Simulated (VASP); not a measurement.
Set up this calculation in VASP 6.6.1, as the native input.

```
Task                   : single point
Functional             : PBE
Potentials or basis    : VASP PAW PBE potentials, release 64 (Zr_sv, Ta_pv, N)
Cutoff                 : 600 eV
k mesh                 : 3 × 3 × 3
Occupations            : gaussian, width 0.15 eV
Spin                   : no spin polarisation
Dipole correction      : no
Further INCAR settings : ALGO = Normal; EDIFF = 1e-06; NBANDS = 42
```

The structure of ZrTa3N4 lies in POSCAR:

```
ZrTa3N4
1.0
    0.0000000000      4.3456314247      4.3456314247
    4.3456314247      0.0000000000      4.3456314247
    4.3456314247      4.3456314247      0.0000000000
Zr Ta N
1 3 4
Direct
    0.7500000000      0.7500000000      0.7500000000
    0.0000000000      0.0000000000      0.0000000000
    0.2500000000      0.2500000000      0.2500000000
    0.5000000000      0.5000000000      0.5000000000
    0.3751526972      0.3751526972      0.3751526972
    0.3751526972      0.3751526972      0.8745419084
    0.3751526972      0.8745419084      0.3751526972
    0.8745419084      0.3751526972      0.3751526972
```

The cell was generated, and may not be a known phase.

One way to write it, as run:

INCAR

```
PREC     = Accurate       # precision mode
ENCUT    = 600            # plane-wave cutoff, eV
EDIFF    = 1E-6           # SCF threshold, eV
ISMEAR   = 0              # smearing method
SIGMA    = 0.15           # smearing width, eV
LREAL    = F              # projectors in reciprocal space
LASPH    = T              # aspherical terms in the spheres
NELM     = 120            # most SCF steps
ALGO     = Normal         # electronic algorithm
ISIF     = 2              # what is computed and relaxed
LWAVE    = F              # write WAVECAR
LCHARG   = F              # write CHGCAR
GGA      = PE             # functional
NBANDS   = 42             # bands
GGA_COMPAT= F
```

KPOINTS

```
Automatic mesh
0
Gamma
  3 3 3
```

Potentials or basis: VASP PAW PBE potentials, release 64 (Zr_sv, Ta_pv, N).

Command:

```sh
$ cat potpaw_PBE.64/Zr_sv/POTCAR potpaw_PBE.64/Ta_pv/POTCAR potpaw_PBE.64/N/POTCAR > POTCAR
$ mpirun -np 1 vasp_std > vasp.out
```

It gave:

```json
{"Pressure": "0.6 GPa", "Largest force": "0.008 eV/Å", "Band gap on the k mesh": "zero (an odd number of electrons rules out a gap without spin polarisation)"}
```

Caveat: the k points lie up to 0.42 Å⁻¹ apart, too coarse for converged energies and pressures of a metal; spin-orbit coupling is left out, which moves the levels of the heavy elements; an odd number of electrons without spin polarisation forces a metal; a magnetic or distorted state may lie lower.

It took 60 s on 1 thread of Intel(R) Xeon(R) Processor (Emerald Rapids), on a shared host, peak memory 0.35 GiB.
